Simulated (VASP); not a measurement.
Write the native input for VASP 6.6.1 that does the following.

* Task: single point
* Functional: PBEsol
* Potentials or basis: VASP PAW PBE potentials, release 64 (Zn, Cu)
* Cutoff: 520 eV
* k mesh: 16 × 16 × 16
* Occupations: gaussian, width 0.15 eV
* Spin: no spin polarisation
* Dipole correction: no
* Further INCAR settings: ALGO = Fast; EDIFF = 1e-06; NBANDS = 18

The structure of ZnCu lies in POSCAR:

```
ZnCu
1.0
    2.6896518550      0.0000000000      0.0000000000
    0.0000000000      3.3438914954      0.0000000000
    0.0000000000      0.0000000000      2.9077317351
Zn Cu
1 1
Direct
    0.5000000000      0.5000000000      0.5000000000
    0.0000000000      0.0000000000      0.0000000000
```

This cell differs from its parent crystal: normal strain along x -0.0750, normal strain along y +0.1500.

These files were run (other wordings do the same):

INCAR

```
SYSTEM = ZnCu
PREC = Accurate ; ENCUT = 520
EDIFF = 1E-6 ; ISMEAR = 0
SIGMA = 0.15 ; LREAL = .False.
LASPH = .True. ; NELM = 80
ALGO = Fast ; ISIF = 2
LWAVE = .False. ; LCHARG = .False.
GGA = PS ; NBANDS = 18
```

KPOINTS

```
Automatic mesh
0
Gamma
  16 16 16
  0 0 0
```

Potentials or basis: VASP PAW PBE potentials, release 64 (Zn, Cu).

Command:

```console
$ cat potpaw_PBE.64/Zn/POTCAR potpaw_PBE.64/Cu/POTCAR > POTCAR
$ mpirun -np 1 vasp_std > vasp.out
```

Results of the run:

| Property | Result |
| --- | --- |
| Pressure | -5.7 GPa |
| Band gap on the k mesh | zero (an odd number of electrons rules out a gap without spin polarisation) |

Caveat: the cell differs from its parent crystal (normal strain along x -0.0750, normal strain along y +0.1500); the cell stands under tension; the PAW data sets were made with another functional, which shifts forces and pressure a little.

Wall time 2.5 min on 1 thread of AMD EPYC 9R45 96-Core Processor (Zen 5) (shared host), peak memory 0.41 GiB.
